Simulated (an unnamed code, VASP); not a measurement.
## HfO2 in VASP and in the unnamed code

```
Hf O
1.0
     3.60430    0.00000    0.00000
     0.00000    3.60430    0.00000
     0.47376    0.00000    5.26397
Hf O
2 4
Direct
  0.53615 0.50000 0.50308
  0.96385 0.00000 0.99692
  0.00423 0.50000 0.69242
  0.49577 0.00000 0.80758
  0.50751 0.00000 0.31344
  0.99249 0.50000 0.18656
```

Change from the starting cell: shear of c along a, cell held, atoms relaxed: +9.0 %.

Alike in both runs: functional PBE; k mesh 6 × 6 × 4; occupations gaussian, width 0.02 eV; no spin polarisation.

The unnamed code relaxed the structure, and its values are those at the end. VASP's run is a single point on that final structure, the one shown.

```csv
,VASP,unnamed code
version,VASP 6.6.1,unnamed code
potentials or method,"VASP PAW PBE potentials, release 64 (Hf_pv, O)","scalar-relativistic, plane waves, PAW"
plane-wave cutoff (eV),520,420
valence electrons in the cell,44,76
```

VASP gave:

```
gap on the k mesh at the Fermi level (eV) : 4.78
least direct gap on the mesh (eV)         : 4.85
pressure (GPa)                            : -0.4
rms of the force components (eV/Å)        : 0.031
```

Q: Which values does the unnamed code return?

A: gap on the k mesh at the Fermi level (eV): 4.82; least direct gap on the mesh (eV): 4.87; pressure (GPa): 2.8; rms of the force components (eV/Å): 0.002.

With one functional, cell and mesh, what is left measures potentials, basis and numerics. VASP's potentials hold 44 valence electrons a cell and the unnamed code's 76, so a difference there can come from the potentials and not from the codes. The unnamed code's warnings: stress scf threshold loose.

Spin-orbit coupling is off throughout.

How long it took:

- unnamed code: 51 s of wall time on 1 thread of an Arm Neoverse V2, started by `dft run input.yaml --threads 1 --pin off --max-ram 2560MiB --backend cpu --events-out ev --progress --plain --runs-dir out`.

Each run was timed once on a host shared with other jobs, which can slow it. The unnamed code's time covers its whole relaxation, of 5 steps. The unnamed code was a development build.
